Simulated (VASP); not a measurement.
# AlO2 (Cmcm) in VASP: a series of runs

The runs below take AlO2 through single point, with PBE, r2SCAN.

Program: VASP 6.6.1. These are calculated values, not measurements. Logs are shortened: lines on timing, memory, paths and dates and some standing lists are left out, and cuts for length are marked.

**1. The cell of the first run**

Symmetry: Cmcm, No. 63, orthorhombic system. Conventional cell: a = 2.976 Å, b = 10.806 Å, c = 3.647 Å, α = 90.00°, β = 90.00°, γ = 90.00°. Within 2.5 Å of Al (site symmetry m2m) lie 6 O at 1.87 to 2.02 Å. Within 2.6 Å of O (site symmetry m2m) lie 4 Al at 1.87 to 2.02 Å and 5 O at 2.52 to 2.54 Å. Within 2.6 Å of O (site symmetry m2m) lie 2 Al at 1.88 Å and 3 O at 2.25 to 2.52 Å.

**2. Single point, PBE, collinear spin**

INCAR reads:

```
  PREC = Accurate
  ENCUT = 600
  EDIFF = 1E-6
  ISMEAR = 0
  SIGMA = 0.1
  LREAL = False
  LASPH = True
  NELM = 200
  ALGO = Normal
  ISIF = 2
  LWAVE = False
  LCHARG = False
  ISPIN = 2
  MAGMOM = 0 0 0 0 1 1
  LORBIT = 11
  GGA = PE
  NBANDS = 28
  GGA_COMPAT = False
  KPAR = 4
```

KPOINTS reads:

```
Automatic mesh
0
Gamma
  12 12 10
```

POSCAR reads:

```
AlO2
1.0
    1.4881620000     -5.4028330000      0.0000000000
    1.4881620000      5.4028330000      0.0000000000
    0.0000000000      0.0000000000      3.6466120000
Al O
2 4
Direct
    0.3318670000      0.6681330000      0.2500000000
    0.6681330000      0.3318670000      0.7500000000
    0.7058160000      0.2941840000      0.2500000000
    0.2941840000      0.7058160000      0.7500000000
    0.9389280000      0.0610720000      0.2500000000
    0.0610720000      0.9389280000      0.7500000000
```

Potentials or basis: VASP PAW PBE potentials, release 64 (Al, O).

Started as:

```sh
$ cat potpaw_PBE.64/Al/POTCAR potpaw_PBE.64/O/POTCAR > POTCAR
$ mpirun -np 4 vasp_std > vasp.out
```

OUTCAR:

```text
PREC = Accurate
   ENCUT = 600
   EDIFF = 1E-6
   ISMEAR = 0
   LREAL = False
   LASPH = True
   NELM = 200
   ISIF = 2
   ISPIN = 2
   LORBIT = 11
   GGA = PE

 ion  position               nearest neighbor table
   1  0.332  0.668  0.250-   4 1.87   4 1.87   5 1.88   5 1.88   3 2.02   3 2.02   2 2.94   2 2.94
                             2 2.94   2 2.94
   2  0.668  0.332  0.750-   3 1.87   3 1.87   6 1.88   6 1.88   4 2.02   4 2.02   1 2.94   1 2.94
                             1 2.94   1 2.94
   3  0.706  0.294  0.250-   2 1.87   2 1.87   1 2.02   1 2.02
   4  0.294  0.706  0.750-   1 1.87   1 1.87   2 2.02   2 2.02
   5  0.939  0.061  0.250-   1 1.88   1 1.88
   6  0.061  0.939  0.750-   2 1.88   2 1.88

  LATTYP: Found a base centered orthorhombic cell.
 ALAT       =     2.9763240000
 B/A-ratio  =     3.6305408954
 C/A-ratio  =     1.2252066643

  Lattice vectors:

 A1 = (   1.4881620000,  -5.4028330000,   0.0000000000)
 A2 = (   1.4881620000,   5.4028330000,   0.0000000000)
 A3 = (   0.0000000000,   0.0000000000,   3.6466120000)

Analysis of symmetry for initial positions (statically):
=====================================================================
 Subroutine PRICEL returns:
 Original cell was already a primitive cell.

 Routine SETGRP: Setting up the symmetry group for a
 base centered orthorhombic supercell.

 Subroutine GETGRP returns: Found  8 space group operations
 (whereof  4 operations were pure point group operations)
 out of a pool of  8 trial point group operations.

The static configuration has the point symmetry C_2h.
 The point group associated with its full space group is D_2h.

Analysis of symmetry for dynamics (positions and initial velocities):
=====================================================================
 Subroutine PRICEL returns:
 Original cell was already a primitive cell.

 Routine SETGRP: Setting up the symmetry group for a
 base centered orthorhombic supercell.

 Subroutine GETGRP returns: Found  8 space group operations
 (whereof  4 operations were pure point group operations)
 out of a pool of  8 trial point group operations.

The dynamic configuration has the point symmetry C_2h.
 The point group associated with its full space group is D_2h.

Analysis of structural, dynamic, and magnetic symmetry:
=====================================================================
 Subroutine PRICEL returns:
 Original cell was already a primitive cell.

 Routine SETGRP: Setting up the symmetry group for a
 base centered orthorhombic supercell.

 Subroutine GETGRP returns: Found  8 space group operations
 (whereof  4 operations were pure point group operations)
 out of a pool of  8 trial point group operations.

The overall configuration has the point symmetry C_2h.
 The point group associated with its full space group is D_2h.

 Subroutine INISYM returns: Found  8 space group operations
 (whereof  4 operations are pure point group operations),
 and found     1 'primitive' translations

----------------------------------------------------------------------------------------

                                     Primitive cell

  volume of cell :      58.6396

  direct lattice vectors                    reciprocal lattice vectors
     1.488162000 -5.402833000  0.000000000     0.335984926 -0.092544041  0.000000000
     1.488162000  5.402833000  0.000000000     0.335984926  0.092544041  0.000000000
     0.000000000  0.000000000  3.646612000     0.000000000  0.000000000  0.274227146

  length of vectors
     5.604036988  5.604036988  3.646612000     0.348497160  0.348497160  0.274227146

  position of ions in fractional coordinates (direct lattice)
     0.331867000  0.668133000  0.250000000
     0.668133000  0.331867000  0.750000000
     0.705816000  0.294184000  0.250000000
     0.294184000  0.705816000  0.750000000
     0.938928000  0.061072000  0.250000000
     0.061072000  0.938928000  0.750000000

  ion indices of the primitive-cell ions
   primitive index   ion index
                 1           1
                 2           2
                 3           3
                 4           4
                 5           5
                 6           6

[... 50 lines left out ...]
  0.500000  0.166667  0.000000      4.000000
 -0.416667  0.166667  0.000000      4.000000
 [... further k-points ...]
   k-points           NKPTS =    258   k-points in BZ     NKDIM =    258   number of bands    NBANDS=     28
   number of dos      NEDOS =    301   number of ions     NIONS =      6
   total plane-waves  NPLWV =  69120
   dimension x,y,z NGX =    48 NGY =   48 NGZ =   30
   dimension x,y,z NGXF=    96 NGYF=   96 NGZF=   60
   ions per type =               2   4
   NGX,Y,Z   is equivalent  to a cutoff of  14.24, 14.24, 13.68 a.u.
   NGXF,Y,Z  is equivalent  to a cutoff of  28.48, 28.48, 27.35 a.u.
 SYSTEM =  unknown system
   PREC   = accura    normal or accurate (medium, high low for compatibility)
   ISTART =      0    job   : 0-new  1-cont  2-samecut
   ICHARG =      2    charge: 1-file 2-atom 10-const
   ISPIN  =      2    spin polarized calculation?
   LNONCOLLINEAR =      F non collinear calculations
   LSORBIT =      F    spin-orbit coupling
   LASPH  =      T    aspherical Exc in radial PAW
   ENCUT  =  600.0 eV  44.10 Ry    6.64 a.u.  11.19 11.19  7.28*2*pi/ulx,y,z
   NELM   =    200;   NELMIN=  2; NELMDL= -5     # of ELM steps
   EDIFF  = 0.1E-05   stopping-criterion for ELM
   LREAL  =      F    real-space projection
   EDIFFG = 0.1E-04   stopping-criterion for IOM
   NSW    =      0    number of steps for IOM
   IBRION =     -1    ionic relax: 0-MD 1-quasi-New 2-CG
   NFREE  =      0    steps in history (QN), initial steepest desc. (CG)
   ISIF   =      2    stress and relaxation
   ISYM   =      2    0-nonsym 1-usesym 2-fastsym
   POTIM  = 0.5000    time-step for ionic-motion
   TEBEG  =    0.0;   TEEND  =   0.0 temperature during run
   PSTRESS=    0.0 pullay stress
   NELECT =      30.0000    total number of electrons
   NUPDOWN=      -1.0000    fix difference up-down
   EMIN   =  10.00;   EMAX   =-10.00  energy-range for DOS
   EFERMI =   0.00;   METHOD = LEGACY
   ISMEAR =     0;   SIGMA  =   0.10  broadening in eV -4-tet -1-fermi 0-gaus
   EFERMI_NEDOS =   21; number of points for ismear=-14 and -15
   IALGO  =     38    algorithm
   IMIX   =      4    mixing-type and parameters
     AMIX     =   0.40;   BMIX     =  1.00
     AMIX_MAG =   1.60;   BMIX_MAG =  1.00
  volume/ion in A,a.u.               =       9.77        65.95
  Fermi-wavevector in a.u.,A,eV,Ry     =   1.309337  2.474288 23.325334  1.714364
  Thomas-Fermi vector in A             =   2.439943
   LORBIT       =     11    0 simple, 1 ext, 2 COOP (PROOUT), +10 PAW based schemes
   GGA     = PE    functional components
   LHFCALC =     F    Hartree Fock is set to
   AEXX    =    0.0000 exact exchange contribution
   IVDW    =     0    specifies the selected vdW correction
   LEPSILON=     F    determine dielectric tensor
   LRPA    =     F    only Hartree local field effects (RPA)
 spin polarized calculation
 Gauss-broadening in eV      SIGMA  =   0.10
  energy-cutoff  :      600.00
  volume of cell :       58.64
 maximum number of plane-waves:      1986
 NGX is ok and might be reduce to    48

 number of electron      29.9999997 magnetization       1.9199258

 Free energy of the ion-electron system (eV)
  ---------------------------------------------------
  ext. energy  EPLUGINS =         0.00000000
  ---------------------------------------------------
  free energy    TOTEN  =       -39.90686777 eV

  energy without entropy =      -39.90310814  energy(sigma->0) =      -39.90498796

 E-fermi :   3.8170     XC(G=0): -10.7788

 val. band max:        3.8122284594   @ k =   0.5000   0.3333   0.3000
 cond. band min:       3.8179848643   @ k =   0.4167   0.4167   0.4000
 fundamental gap:      0.0057564048
 Fermi energy:         3.8169528906

 spin component 1

 k-point     1 :       0.0000    0.0000    0.0000
  band No.  band energies     occupation
      1     -15.5477      1.00000
      2     -13.7751      1.00000
      3     -13.2253      1.00000
      4     -12.4190      1.00000
      5      -2.0105      1.00000
      6      -0.7105      1.00000
[... 709 lines left out ...]
     26      19.4734      0.00000
     27      19.6429      0.00000

 [... further k-points ...]

 spin component 2

 k-point     1 :       0.0000    0.0000    0.0000
  band No.  band energies     occupation
      1     -15.1403      1.00000
      2     -12.7618      1.00000
      3     -12.3130      1.00000
      4     -11.8636      1.00000
      5      -1.8175      1.00000
      6      -0.0991      1.00000
[... 709 lines left out ...]
     26      19.6942      0.00000
     27      19.8147      0.00000

 [... further k-points ...]

 [bands above 27 left out]

------------------------ aborting loop because EDIFF is reached ----------------------------------------

  FORCE on cell =-STRESS in cart. coord.  units (eV):
  Direction    XX          YY          ZZ          XY          YZ          ZX
  --------------------------------------------------------------------------------------
  -------------------------------------------------------------------------------------
  Total       -0.1799199     -0.3413987     -0.2409004      0.0000000     -0.0000000      0.0000000
  in kB       -4.9158476     -9.3278422     -6.5819849      0.0000000     -0.0000000      0.0000000
  external PRESSURE =      -6.9418916 kB  Pullay stress =       0.0000000 kB

 VOLUME and BASIS-vectors are now :
 -----------------------------------------------------------------------------
  energy-cutoff  :      600.00
  volume of cell :       58.64
      direct lattice vectors                 reciprocal lattice vectors
     1.488162000 -5.402833000  0.000000000     0.335984926 -0.092544041  0.000000000
     1.488162000  5.402833000  0.000000000     0.335984926  0.092544041  0.000000000
     0.000000000  0.000000000  3.646612000     0.000000000  0.000000000  0.274227146

 POSITION                                       TOTAL-FORCE (eV/Angst)
 -----------------------------------------------------------------------------------
      1.48816      1.81679      0.91165         0.000000      0.011556     -0.000000
      1.48816     -1.81679      2.73496         0.000000     -0.011556     -0.000000
      1.48816     -2.22398      0.91165         0.000000     -0.016630     -0.000000
      1.48816      2.22398      2.73496         0.000000      0.016630     -0.000000
      1.48816     -4.74291      0.91165         0.000000      0.033894      0.000000
      1.48816      4.74291      2.73496         0.000000     -0.033894      0.000000
 -----------------------------------------------------------------------------------
    total drift:                                0.000000     -0.000000     -0.000000

  FREE ENERGIE OF THE ION-ELECTRON SYSTEM (eV)
  ---------------------------------------------------
  free  energy   TOTEN  =       -39.9068677675 eV

  energy  without entropy=      -39.9031081440  energy(sigma->0) =      -39.90498796

 total charge

# of ion       s       p       d       tot
------------------------------------------
    1        0.309   0.389   0.000   0.698
    2        0.309   0.389   0.000   0.698
    3        1.551   3.596   0.000   5.148
    4        1.551   3.596   0.000   5.148
    5        1.582   3.313   0.000   4.895
    6        1.582   3.313   0.000   4.895
--------------------------------------------------
tot          6.885  14.596   0.000  21.481

 magnetization (x)

# of ion       s       p       d       tot
------------------------------------------
    1       -0.005  -0.002   0.000  -0.007
    2       -0.005  -0.002   0.000  -0.007
    3        0.002   0.096   0.000   0.098
    4        0.002   0.096   0.000   0.098
    5        0.023   0.704   0.000   0.727
    6        0.023   0.704   0.000   0.727
--------------------------------------------------
tot          0.040   1.596   0.000   1.636
```

It took 6.2 min on 4 MPI ranks of Intel Xeon Platinum 8259CL at 2.50GHz (Skylake/Cascade Lake), shared host; peak memory 0.79 GiB.

Results:

| Quantity | Value |
| --- | --- |
| Free energy | -39.9069 eV |
| Pressure | -0.7 GPa |
| Largest force | 0.034 eV/Å |
| Net moment | 1.92 μB per cell |
| Site moments | Al -0.01; O +0.10, +0.73 (each value once) μB |
| Valence electrons inside the program's atomic spheres | Al 0.70; O 5.15, 4.89 (each value once) |

Forces in eV/Å, atoms in the order of the input:
```
Al   0.000  0.012  0.000
Al   0.000 -0.012  0.000
O    0.000 -0.017  0.000
O    0.000  0.017  0.000
O    0.000  0.034  0.000
O    0.000 -0.034  0.000
```

Levels at points of the mesh, in eV from the Fermi level:
Spin up:
```
           k point  band 14  band 15  band 16  band 17  band 18  band 19
(0.00, 0.00, 0.00)    -0.42    -0.25    -0.18     6.08     8.74    10.11
(0.50, 0.00, 0.00)    -1.04    -0.82    -0.71    10.10    10.25    11.66
(0.50, 0.50, 0.00)    -1.38    -0.64    -0.19     7.53     7.75     9.18
(0.00, 0.00, 0.50)    -1.07    -0.78    -0.78     8.83     8.83     9.89
(0.50, 0.00, 0.50)    -1.10    -0.36    -0.36    10.44    10.44    11.88
(0.50, 0.50, 0.50)    -1.49    -0.11    -0.11     9.01     9.01    10.13
```
Spin down:
| k point | band 11 | band 12 | band 13 | band 14 | band 15 | band 16 | band 17 | band 18 |
| --- | --- | --- | --- | --- | --- | --- | --- | --- |
| (0.00, 0.00, 0.00) | -1.51 | -1.13 | -0.83 | -0.04 | 0.91 | 1.31 | 6.33 | 8.78 |
| (0.50, 0.00, 0.00) | -1.82 | -1.36 | -1.27 | -0.47 | 0.27 | 1.33 | 10.26 | 10.38 |
| (0.50, 0.50, 0.00) | -1.17 | -0.84 | -0.80 | -0.73 | -0.04 | 1.35 | 7.75 | 8.08 |
| (0.00, 0.00, 0.50) | -1.32 | -1.32 | -0.37 | -0.37 | 0.94 | 0.94 | 9.09 | 9.09 |
| (0.50, 0.00, 0.50) | -1.65 | -1.65 | -0.74 | -0.74 | 1.32 | 1.32 | 10.57 | 10.57 |
| (0.50, 0.50, 0.50) | -1.66 | -1.66 | -1.22 | -1.22 | 1.46 | 1.46 | 9.30 | 9.30 |

**3. Single point, r2SCAN**

POSCAR is that of step 2.

INCAR.step1 reads:

```
  PREC = Accurate
  ENCUT = 520
  ISMEAR = 0
  SIGMA = 0.1
  LREAL = False
  LASPH = True
  NELM = 80
  NBANDS = 24
  GGA = PE
  ALGO = Normal
  EDIFF = 1E-4
  LWAVE = True
  LCHARG = False
```

INCAR.step2 reads:

```
  PREC = Accurate
  ENCUT = 520
  EDIFF = 1E-7
  ISMEAR = 0
  SIGMA = 0.1
  LREAL = False
  LASPH = True
  NELM = 80
  ALGO = Normal
  ISIF = 2
  LWAVE = False
  LCHARG = True
  METAGGA = R2SCAN
  LMIXTAU = True
  LELF = True
  LVHAR = True
  NBANDS = 24
  ISTART = 1
```

KPOINTS reads:

```
regular mesh
0
Gamma
  12 12 10
```

Potentials or basis: VASP PAW PBE potentials, release 64 (Al, O).

Started as:

```sh
$ cat potpaw_PBE.64/Al/POTCAR potpaw_PBE.64/O/POTCAR > POTCAR
$ cp INCAR.step1 INCAR
$ mpirun -np 1 vasp_std > vasp.out
$ cp INCAR.step2 INCAR
$ mpirun -np 1 vasp_std > vasp.out
```

It took 30 min on 1 thread of AMD EPYC 7R13 (Zen 3), shared host; peak memory 0.38 GiB.

Results (log left out):

```
Free energy            : -50.8180 eV
Pressure               : -7.8 GPa
Largest force          : 0.809 eV/Å
Band gap on the k mesh : zero (bands 15 and 16 overlap by 0.59 eV)
```

Forces on the atoms (eV/Å):
```
Al   0.000 -0.067  0.000
Al   0.000  0.067  0.000
O    0.000  0.035  0.000
O    0.000 -0.035  0.000
O    0.000 -0.809  0.000
O    0.000  0.809  0.000
```

Stress tensor (GPa, compression positive):
```
-8.54  0.00  0.00
 0.00 -7.80  0.00
 0.00  0.00 -7.05
```

Levels at points of the mesh, in eV from the Fermi level:
| k point | band 12 | band 13 | band 14 | band 15 | band 16 | band 17 | band 18 | band 19 |
| --- | --- | --- | --- | --- | --- | --- | --- | --- |
| (0.00, 0.00, 0.00) | -1.91 | -1.55 | -0.56 | 0.03 | 0.07 | 6.66 | 9.40 | 10.76 |
| (0.50, 0.00, 0.00) | -2.62 | -1.89 | -1.18 | -0.63 | -0.01 | 10.92 | 11.08 | 12.24 |
| (0.50, 0.50, 0.00) | -1.64 | -1.60 | -1.58 | -0.56 | 0.03 | 8.11 | 8.49 | 9.79 |
| (0.00, 0.00, 0.50) | -1.94 | -1.11 | -1.11 | -0.22 | -0.22 | 9.50 | 9.50 | 10.56 |
| (0.50, 0.00, 0.50) | -2.44 | -1.38 | -1.38 | 0.17 | 0.17 | 11.03 | 11.03 | 12.78 |
| (0.50, 0.50, 0.50) | -2.33 | -1.85 | -1.85 | 0.37 | 0.37 | 9.70 | 9.70 | 10.82 |

Caveat: the cell stands under tension; the PAW data sets were made with another functional, which shifts forces and pressure a little.
